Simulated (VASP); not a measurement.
# CdO (Fm-3m) in VASP: a series of runs

Aim: see how the results for CdO move with the level of theory and the settings. Levels: LDA, PBE, PBEsol. Tasks: single point.

Everything below comes from runs of VASP 6.6.1. Logs are shortened: lines on timing, memory, paths and dates and some standing lists are left out, and cuts for length are marked.

## Step 1: The cell of the first run

It takes space group Fm-3m (No. 225, cubic). Conventional cell: a = 4.652 Å, b = 4.652 Å, c = 4.652 Å, α = 90.00°, β = 90.00°, γ = 90.00°. Cd (site symmetry m-3m) has 6 O at 2.33 Å within 3.1 Å. O (site symmetry m-3m) has 6 Cd at 2.33 Å within 3.1 Å.

## Step 2: Single point, LDA (strained)

INCAR reads:

```
SYSTEM = CdO
PREC = Accurate
ENCUT = 700
EDIFF = 1E-6
ISMEAR = 0
SIGMA = 0.1
LREAL = .FALSE.
LASPH = .TRUE.
NELM = 120
ALGO = Normal
ISIF = 2
LWAVE = .FALSE.
LCHARG = .TRUE.
LELF = .TRUE.
LVHAR = .TRUE.
NBANDS = 20
GGA_COMPAT = .FALSE.
```

KPOINTS reads:

```
Automatic mesh
0
G
  16 16 16
  0 0 0
```

POSCAR reads:

```
CdO
1.0
    0.0000000000      2.3258660565      2.3258660565
    2.3258660565      0.0000000000      2.3258660565
    2.3258660565      2.3258660565      0.0000000000
Cd O
1 1
Direct
    0.0000000000      0.0000000000      0.0000000000
    0.5000000000      0.5000000000      0.5000000000
```

Potentials or basis: VASP PAW LDA potentials, release 64 (Cd_sv_GW, O).

Run with:

```console
> cat potpaw_LDA.64/Cd_sv_GW/POTCAR potpaw_LDA.64/O/POTCAR > POTCAR
> mpirun -np 1 vasp_std > vasp.out
```

OUTCAR:

```text
SYSTEM = CdO
   PREC = Accurate
   ENCUT = 700
   EDIFF = 1E-6
   ISMEAR = 0
   LREAL = .FALSE.
   LASPH = .TRUE.
   NELM = 120
   ISIF = 2

 ion  position               nearest neighbor table
   1  0.000  0.000  0.000-
   2  0.500  0.500  0.500-

  LATTYP: Found a face centered cubic cell.
 ALAT       =     4.6517321130

  Lattice vectors:

 A1 = (   0.0000000000,   2.3258660565,   2.3258660565)
 A2 = (   2.3258660565,   0.0000000000,   2.3258660565)
 A3 = (   2.3258660565,   2.3258660565,   0.0000000000)

Analysis of symmetry for initial positions (statically):
=====================================================================
 Subroutine PRICEL returns:
 Original cell was already a primitive cell.

 Routine SETGRP: Setting up the symmetry group for a
 face centered cubic supercell.

 Subroutine GETGRP returns: Found 48 space group operations
 (whereof 48 operations were pure point group operations)
 out of a pool of 48 trial point group operations.

The static configuration has the point symmetry O_h .

Analysis of symmetry for dynamics (positions and initial velocities):
=====================================================================
 Subroutine PRICEL returns:
 Original cell was already a primitive cell.

 Routine SETGRP: Setting up the symmetry group for a
 face centered cubic supercell.

 Subroutine GETGRP returns: Found 48 space group operations
 (whereof 48 operations were pure point group operations)
 out of a pool of 48 trial point group operations.

The dynamic configuration has the point symmetry O_h .

 Subroutine INISYM returns: Found 48 space group operations
 (whereof 48 operations are pure point group operations),
 and found     1 'primitive' translations

----------------------------------------------------------------------------------------

                                     Primitive cell

  volume of cell :      25.1643

  direct lattice vectors                    reciprocal lattice vectors
     0.000000000  2.325866056  2.325866056    -0.214973686  0.214973686  0.214973686
     2.325866056  0.000000000  2.325866056     0.214973686 -0.214973686  0.214973686
     2.325866056  2.325866056  0.000000000     0.214973686  0.214973686 -0.214973686

  length of vectors
     3.289271321  3.289271321  3.289271321     0.372345347  0.372345347  0.372345347

  position of ions in fractional coordinates (direct lattice)
     0.000000000  0.000000000  0.000000000
     0.500000000  0.500000000  0.500000000

  ion indices of the primitive-cell ions
[... 72 lines left out ...]
   LASPH  =      T    aspherical Exc in radial PAW
   ENCUT  =  700.0 eV  51.45 Ry    7.17 a.u.   7.10  7.10  7.10*2*pi/ulx,y,z
   NELM   =    120;   NELMIN=  2; NELMDL= -5     # of ELM steps
   EDIFF  = 0.1E-05   stopping-criterion for ELM
   LREAL  =      F    real-space projection
   EDIFFG = 0.1E-04   stopping-criterion for IOM
   NSW    =      0    number of steps for IOM
   IBRION =     -1    ionic relax: 0-MD 1-quasi-New 2-CG
   NFREE  =      0    steps in history (QN), initial steepest desc. (CG)
   ISIF   =      2    stress and relaxation
   ISYM   =      2    0-nonsym 1-usesym 2-fastsym
   POTIM  = 0.5000    time-step for ionic-motion
   TEBEG  =    0.0;   TEEND  =   0.0 temperature during run
   PSTRESS=    0.0 pullay stress
   NELECT =      26.0000    total number of electrons
   NUPDOWN=      -1.0000    fix difference up-down
   EMIN   =  10.00;   EMAX   =-10.00  energy-range for DOS
   EFERMI =   0.00;   METHOD = LEGACY
   ISMEAR =     0;   SIGMA  =   0.10  broadening in eV -4-tet -1-fermi 0-gaus
   EFERMI_NEDOS =   21; number of points for ismear=-14 and -15
   IALGO  =     38    algorithm
   IMIX   =      4    mixing-type and parameters
     AMIX     =   0.40;   BMIX     =  1.00
     AMIX_MAG =   1.60;   BMIX_MAG =  1.00
  volume/ion in A,a.u.               =      12.58        84.91
  Fermi-wavevector in a.u.,A,eV,Ry     =   1.655025  3.127544 37.267827  2.739108
  Thomas-Fermi vector in A             =   2.743192
   LORBIT       =      0    0 simple, 1 ext, 2 COOP (PROOUT), +10 PAW based schemes
   GGA     = CA    functional components
   LHFCALC =     F    Hartree Fock is set to
   AEXX    =    0.0000 exact exchange contribution
   IVDW    =     0    specifies the selected vdW correction
   LEPSILON=     F    determine dielectric tensor
   LRPA    =     F    only Hartree local field effects (RPA)
 non-spin polarized calculation
 Gauss-broadening in eV      SIGMA  =   0.10
  energy-cutoff  :      700.00
  volume of cell :       25.16
 maximum number of plane-waves:      1072
   NGX = 15   NGY = 15   NGZ = 15

 number of electron      25.9999994 magnetization

 Free energy of the ion-electron system (eV)
  ---------------------------------------------------
  ext. energy  EPLUGINS =         0.00000000
  ---------------------------------------------------
  free energy    TOTEN  =        -9.42168326 eV

  energy without entropy =       -9.42118104  energy(sigma->0) =       -9.42143215

 E-fermi :   5.1169     XC(G=0): -12.6257

 val. band max:        5.1108985736   @ k =   0.0625   0.0000   0.0000
 cond. band min:       5.2784417185   @ k =   0.0625   0.0625   0.0000
 fundamental gap:      0.1675431449
 Fermi energy:         5.1168620087

 k-point     1 :       0.0000    0.0000    0.0000
  band No.  band energies     occupation
      1     -94.7669      2.00000
      2     -56.1705      2.00000
      3     -56.1705      2.00000
      4     -56.1705      2.00000
      5     -12.3203      2.00000
      6      -1.7070      2.00000
[... 541 lines left out ...]
     19      22.2416      0.00000
     20      24.3479      0.00000

 [... further k-points ...]

------------------------ aborting loop because EDIFF is reached ----------------------------------------

  FORCE on cell =-STRESS in cart. coord.  units (eV):
  Direction    XX          YY          ZZ          XY          YZ          ZX
  --------------------------------------------------------------------------------------
  -------------------------------------------------------------------------------------
  Total       -0.2554975     -0.2554975     -0.2554975     -0.0000000      0.0000000     -0.0000000
  in kB      -16.2672103    -16.2672103    -16.2672103     -0.0000000      0.0000000     -0.0000000
  external PRESSURE =     -16.2672103 kB  Pullay stress =       0.0000000 kB

 VOLUME and BASIS-vectors are now :
 -----------------------------------------------------------------------------
  energy-cutoff  :      700.00
  volume of cell :       25.16
      direct lattice vectors                 reciprocal lattice vectors
     0.000000000  2.325866056  2.325866056    -0.214973686  0.214973686  0.214973686
     2.325866056  0.000000000  2.325866056     0.214973686 -0.214973686  0.214973686
     2.325866056  2.325866056  0.000000000     0.214973686  0.214973686 -0.214973686

 POSITION                                       TOTAL-FORCE (eV/Angst)
 -----------------------------------------------------------------------------------
      0.00000      0.00000      0.00000         0.000000     -0.000000      0.000000
      2.32587      2.32587      2.32587        -0.000000      0.000000     -0.000000
 -----------------------------------------------------------------------------------
    total drift:                                0.000000      0.000000      0.000000

  FREE ENERGIE OF THE ION-ELECTRON SYSTEM (eV)
  ---------------------------------------------------
  free  energy   TOTEN  =        -9.4216832604 eV

  energy  without entropy=       -9.4211810385  energy(sigma->0) =       -9.42143215
```

OSZICAR:

```text
N       E                     dE             d eps       ncg     rms          rms(c)
DAV:   1     0.521192495962E+03    0.52119E+03   -0.18296E+04  5884   0.235E+03
DAV:   2     0.325804393529E+02   -0.48861E+03   -0.45978E+03  5856   0.689E+02
DAV:   3    -0.979397070826E+01   -0.42374E+02   -0.41616E+02  8588   0.246E+02
DAV:   4    -0.110421358912E+02   -0.12482E+01   -0.12472E+01  7952   0.406E+01
DAV:   5    -0.110953994960E+02   -0.53264E-01   -0.53262E-01  8068   0.805E+00    0.162E+01
DAV:   6    -0.949957972600E+01    0.15958E+01   -0.79845E+00  8988   0.486E+01    0.172E+01
DAV:   7    -0.945532542207E+01    0.44254E-01   -0.77677E-01  9152   0.109E+01    0.106E+01
DAV:   8    -0.943035718406E+01    0.24968E-01   -0.18769E-01  7724   0.516E+00    0.810E-01
DAV:   9    -0.942180906839E+01    0.85481E-02   -0.38623E-02  8484   0.244E+00    0.180E-01
DAV:  10    -0.942170314030E+01    0.10593E-03   -0.23629E-03  6856   0.513E-01    0.787E-02
DAV:  11    -0.942168287742E+01    0.20263E-04   -0.12948E-04  8344   0.118E-01    0.122E-02
DAV:  12    -0.942168333899E+01   -0.46157E-06   -0.10236E-05  6976   0.251E-02    0.437E-03
DAV:  13    -0.942168326039E+01    0.78597E-07   -0.19441E-07  4352   0.644E-03
   1 F= -.94216833E+01 E0= -.94214321E+01  d E =-.502222E-03
```

stdout:

```text
POSCAR found type information on POSCAR CdO
 POSCAR found :  2 types and       2 ions
 scaLAPACK will be used
 LDA part: xc-table for (Slater(with rela. corr.)+CA(PZ))
 , standard interpolation
 POSCAR, INCAR and KPOINTS ok, starting setup
 FFT: planning ... GRIDC
 FFT: planning ... GRID_SOFT
 FFT: planning ... GRID
 WAVECAR not read
 entering main loop
```

Run time: 60 s. Hardware: 1 thread of Intel Xeon Platinum 8559C (Emerald Rapids), shared host; peak memory 0.25 GiB.

What came out:

```yaml
Free_energy: -9.4217 eV
Pressure: -1.6 GPa
Band_gap_on_the_k_mesh: zero (bands 13 and 14 overlap by 0.44 eV)
```

Caveat: the cell differs from its parent crystal (strained); semilocal functionals underestimate gaps, and a narrow one can read as zero.

## Step 3: Single point, PBE (strained)

Edit INCAR of step 2 so:

```diff
@@ -13,2 +13,3 @@
 LCHARG = .TRUE.
+GGA = PE
 LELF = .TRUE.
```

KPOINTS reads:

```
regular mesh
0
G
  16 16 16
  0 0 0
```

POSCAR reads:

```
CdO
1.0
    0.0000000000      2.2710837170      2.2710837170
    2.2710837170      0.0000000000      2.2710837170
    2.2710837170      2.2710837170      0.0000000000
Cd O
1 1
Direct
    0.0000000000      0.0000000000      0.0000000000
    0.5000000000      0.5000000000      0.5000000000
```

Potentials or basis: VASP PAW PBE potentials, release 64 (Cd_sv_GW, O).

Run with:

```console
> cat potpaw_PBE.64/Cd_sv_GW/POTCAR potpaw_PBE.64/O/POTCAR > POTCAR
> mpirun -np 1 vasp_std > vasp.out
```

Run time: 53 s. Hardware: 1 thread of Intel Xeon 6975P-C (Granite Rapids), shared host; peak memory 0.26 GiB.

Results (log left out):

```yaml
Free_energy: -7.5735 eV
Pressure: 25.7 GPa
Band_gap_on_the_k_mesh: zero (bands 13 and 14 overlap by 0.21 eV)
```

Levels at points of the mesh, in eV from the Fermi level:
```csv
k point,band 11,band 12,band 13,band 14,band 15,band 16
"(0.00, 0.00, 0.00)",-1.93,-1.93,-1.93,-0.33,14.39,17.62
"(0.50, 0.00, 0.00)",-4.17,-0.12,-0.12,4.32,7.93,12.23
"(0.50, 0.50, 0.00)",-5.24,-3.00,-3.00,4.22,8.80,11.48
```

Caveat: the cell differs from its parent crystal (strained); the cell stands under pressure; semilocal functionals underestimate gaps, and a narrow one can read as zero.

## Step 4: Single point, PBEsol (strained)

INCAR reads:

```
PREC = Accurate ; ENCUT = 700
EDIFF = 1E-6 ; ISMEAR = 0
SIGMA = 0.1 ; LREAL = F
LASPH = T ; NELM = 120
ALGO = Normal ; ISIF = 2
LWAVE = F ; LCHARG = F
GGA = PS ; NBANDS = 20
GGA_COMPAT = F
```

KPOINTS reads:

```
regular mesh
0
Gamma
  16 16 16
```

POSCAR reads:

```
CdO
1.0
    0.0000000000      2.3776192825      2.3776192825
    2.3776192825      0.0000000000      2.3776192825
    2.3776192825      2.3776192825      0.0000000000
Cd O
1 1
Direct
    0.0000000000      0.0000000000      0.0000000000
    0.5000000000      0.5000000000      0.5000000000
```

Run with:

```console
> cat potpaw_PBE.64/Cd_sv_GW/POTCAR potpaw_PBE.64/O/POTCAR > POTCAR
> mpirun -np 1 vasp_std > vasp.out
```

Wall time 1.7 min (1 thread of AMD EPYC 7R43 (Zen 3), shared host); peak memory 0.25 GiB.

Results (log left out):

| Property | Result |
| --- | --- |
| Free energy | -8.6066 eV |
| Pressure | -5.6 GPa |
| Band gap on the k mesh | zero (bands 13 and 14 overlap by 0.58 eV) |

Levels at points of the mesh, in eV from the Fermi level:
| k point | band 9 | band 10 | band 11 | band 12 | band 13 | band 14 | band 15 | band 16 | band 17 | band 18 |
| --- | --- | --- | --- | --- | --- | --- | --- | --- | --- | --- |
| (0.00, 0.00, 0.00) | -6.39 | -6.39 | -1.33 | -1.33 | -1.33 | -0.65 | 14.21 | 16.57 | 16.57 | 16.57 |
| (0.50, 0.00, 0.00) | -6.15 | -6.15 | -3.82 | -0.07 | -0.07 | 4.19 | 6.93 | 11.49 | 11.49 | 17.16 |
| (0.50, 0.50, 0.00) | -6.02 | -5.75 | -4.22 | -2.27 | -2.27 | 3.57 | 8.19 | 10.87 | 12.82 | 12.82 |

Caveat: the cell differs from its parent crystal (strained); the cell stands under tension; semilocal functionals underestimate gaps, and a narrow one can read as zero; the PAW data sets were made with another functional, which shifts forces and pressure a little.

## Step 5: Summary

```csv
level,potentials or basis,cell,gap on the mesh (eV),pressure (GPa)
LDA,"VASP PAW LDA potentials, release 64 (Cd_sv_GW, O)","a = 3.289 Å, angles 60.0°, 2 atoms",none,-1.6
PBE,"VASP PAW PBE potentials, release 64 (Cd_sv_GW, O)","a = 3.212 Å, angles 60.0°, 2 atoms",none,25.7
PBEsol,"VASP PAW PBE potentials, release 64 (Cd_sv_GW, O)","a = 3.362 Å, angles 60.0°, 2 atoms",none,-5.6
```

Alike in all rows: task single point; no spin polarisation; k mesh 16 × 16 × 16; cutoff (eV) 700; smearing gaussian 0.1 eV.

Caveats: semilocal functionals underestimate gaps, and a narrow one can read as zero; the cell stands under pressure (at least some runs); the cell stands under tension (at least some runs); the PAW data sets were made with another functional, which shifts forces and pressure a little (at least some runs).

Absolute energies hang on the potentials; compare differences alone.

The gap in the log of VASP goes by the Fermi energy; the results here count the filled bands.